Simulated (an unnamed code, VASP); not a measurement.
# MgZrH5: VASP beside the unnamed code

```
CELL_PARAMETERS angstrom
3.51706 0.00000 0.00000
0.00000 3.51706 0.00000
0.00000 0.00000 4.40464
ATOMIC_POSITIONS crystal
Mg 0.50000 0.50000 0.00000
Zr 0.00000 0.00000 0.50000
H 0.00000 0.50000 0.26471
H 0.00000 0.50000 0.73529
H 0.50000 0.00000 0.26471
H 0.50000 0.00000 0.73529
H 0.00000 0.00000 0.00000
```

Change from the starting cell: species swapped into the TlPPt5 type (P4/mmm, No. 123).

Alike in both runs: task relaxation of cell and atoms; functional PBE; k mesh 10 × 10 × 8; occupations gaussian, width 0.1 eV; no spin polarisation.

|  | VASP | unnamed code |
| --- | --- | --- |
| version | VASP 6.6.1 | unnamed code |
| potentials or method | VASP PAW PBE potentials, release 64 (Mg, Zr_sv, H) | scalar-relativistic, plane waves, PAW |
| plane-wave cutoff (eV) | 600 | 420 |
| valence electrons in the cell | 19 | 27 |

VASP gave:

```
gap on the k mesh at the Fermi level, each at its own relaxed structure (eV)  : none
relaxed volume (Å³/atom)                                                      : 7.77
relaxed length of the cell vector where the two differ most in proportion (Å) : 4.403
```

**Question.** What did the unnamed code give for the same quantities?

**Answer.** gap on the k mesh at the Fermi level, each at its own relaxed structure (eV): none; relaxed volume (Å³/atom): 7.77; relaxed length of the cell vector where the two differ most in proportion (Å): 4.408.

A gap of «none» marks a metal or a gap that the smearing closes. VASP's potentials hold 19 valence electrons a cell and the unnamed code's 27, so a difference there can come from the potentials and not from the codes.

Cost of the runs:

|  | VASP | unnamed code |
| --- | --- | --- |
| wall time | not given | 45 s |
| run on | 1 core | 1 thread |
| processor | Intel Xeon 8259CL | Arm Neoverse N1 |
| launch command | `mpirun -np 1 vasp_std > vasp.out` | `dft run input.yaml --threads 1 --pin off --max-ram 2048MiB --backend cpu --events-out ev --progress --plain --runs-dir out` |

Each run was timed once on a shared host, so it is rough. The unnamed code's time covers its whole relaxation, of 4 steps. The unnamed code was a development build. These times show the scale of the cost.
